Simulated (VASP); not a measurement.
# Sn4H: single point with PBE

Crystal: Sn4H.

```xyz
5
Lattice="4.0332 0.0000 0.0000 0.0000 4.0332 0.0000 0.0000 0.0000 9.0793" Properties=species:S:1:pos:R:3 pbc="T T T"
Sn    2.0166    2.0166    1.4099
Sn    2.0166    2.0166    7.6694
Sn    2.0166    2.0166    4.5397
Sn    0.0000    0.0000    4.5397
H     0.0000    0.0000    0.0000
```

The cell was generated, and may not be a known phase.

* Program: VASP 6.6.1
* Task: single point
* Functional: PBE
* Potentials or basis: VASP PAW PBE potentials, release 64 (Sn_d, H)
* Cutoff: 500 eV
* k mesh: 4 × 4 × 3
* Occupations: gaussian, width 0.2 eV
* Spin: no spin polarisation

The pressure is -0.1 GPa, the largest force is 0.054 eV/Å and the band gap on the k mesh is zero (an odd number of electrons rules out a gap without spin polarisation).

Forces in eV/Å, atoms in the order of the input:
```
Sn   0.000  0.000 -0.054
Sn   0.000  0.000  0.054
Sn   0.000  0.000  0.000
Sn   0.000  0.000  0.000
H    0.000  0.000  0.000
```

Levels at points of the mesh, in eV from the Fermi level:
```tsv
k point	band 26	band 27	band 28	band 29	band 30	band 31
(0.00, 0.00, 0.00)	-1.65	-1.65	-1.09	-0.10	1.62	1.62
(0.50, 0.00, 0.00)	-1.94	-0.47	-0.10	1.05	1.20	1.48
(0.50, 0.50, 0.00)	-4.72	-1.80	-1.38	-1.38	-0.17	-0.17
```

Wall time 50 s on 1 thread of Intel Xeon 8481C, on a shared host, peak memory 0.25 GiB.

Caveat: the k points lie up to 0.39 Å⁻¹ apart, too coarse for converged energies and pressures of a metal; spin-orbit coupling is left out, which moves the levels of the heavy elements.
